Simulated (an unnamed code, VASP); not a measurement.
SnO2: VASP beside the unnamed code

File INCAR:

```
SYSTEM = SnO2
PREC = Accurate
ENCUT = 520
EDIFF = 1E-6
ISMEAR = 0
SIGMA = 0.05
LREAL = .FALSE.
LASPH = .TRUE.
NELM = 80
ALGO = Normal
ISIF = 2
LWAVE = .FALSE.
LCHARG = .TRUE.
GGA = PE
LELF = .TRUE.
LVHAR = .TRUE.
NBANDS = 35
```

Contents of KPOINTS:

```
regular mesh
0
G
  6 6 8
  0 0 0
```

POSCAR

```
SnO2
1.0
    4.7289933970      0.0000000000      0.0000000000
    0.0000000000      4.7290067813      0.0000000000
    0.0000000000      0.0000000000      3.3746096881
Sn O
2 4
Direct
    0.5000000000      0.5000000000      0.5000000000
    0.0000000000      0.0000000000      0.0000000000
    0.3431888489      0.3432467413      0.0000000000
    0.8431888489      0.1567532587      0.5000000000
    0.1568111511      0.8432467413      0.5000000000
    0.6568111511      0.6567532587      0.0000000000
```

Input for the unnamed code:

```yaml
crystal:
  lattice:
    - [4.728993397, 0.0, 0.0]
    - [0.0, 4.7290067813, 0.0]
    - [0.0, 0.0, 3.3746096881]
  atoms:
    - { symbol: Sn, position: [0.5, 0.5, 0.5] }
    - { symbol: Sn, position: [0.0, 0.0, 0.0] }
    - { symbol: O, position: [0.3431888489, 0.3432467413, 0.0] }
    - { symbol: O, position: [0.8431888489, 0.1567532587, 0.5] }
    - { symbol: O, position: [0.1568111511, 0.8432467413, 0.5] }
    - { symbol: O, position: [0.6568111511, 0.6567532587, 0.0] }
basis:
  ecutwfc: 520.0
kpoints:
  mp_grid: { grid: [6, 6, 8] }
hamiltonian:
  xc: pbe
  pseudopotentials: { kind: paw, paw: { folder: soft_1 } }
scf:
  occupations: { method: gaussian, width: 0.05 }
output:
  forces: true
  stress: true
  eigenvalues: true
```

Alike in both runs: task single point; functional PBE; k mesh 6 × 6 × 8; occupations gaussian, width 0.05 eV; no spin polarisation.

|  | VASP | unnamed code |
| --- | --- | --- |
| version | VASP 6.6.1 | unnamed code |
| potentials or method | VASP PAW PBE potentials, release 64 (Sn_d, O) | scalar-relativistic, plane waves, PAW |
| plane-wave cutoff (eV) | 520 | 520 |
| valence electrons in the cell | 52 | 52 |

```tsv
	VASP	unnamed code	unnamed code less VASP
gap on the k mesh at the Fermi level (eV)	0.37	0.38	+0.007
least direct gap on the mesh (eV)	0.57	0.58	+0.012
pressure (GPa)	15.7	15.0	-0.71
traceless stress, the component that is largest in VASP (GPa)	0.21	-0.65	-0.861
rms of the force components (eV/Å)	3.133	3.103	-0.0301
```

Atom by atom the forces differ by 0.030 eV/Å (rms over components). The functional is the same, so the differences come from potentials, cutoffs and numerics.

Cost of the runs:

- unnamed code: 2.7 s of wall time on 2 threads of an AMD EPYC 9R45 (Zen 5), started by `dft run input.yaml --threads 2 --pin off --max-ram 4096MiB --backend cpu --events-out ev --progress --plain --runs-dir out`.

Each time is that of a single run on a host shared with other jobs, which can slow it. A time includes anything else that the run computed. The unnamed code was a development build.
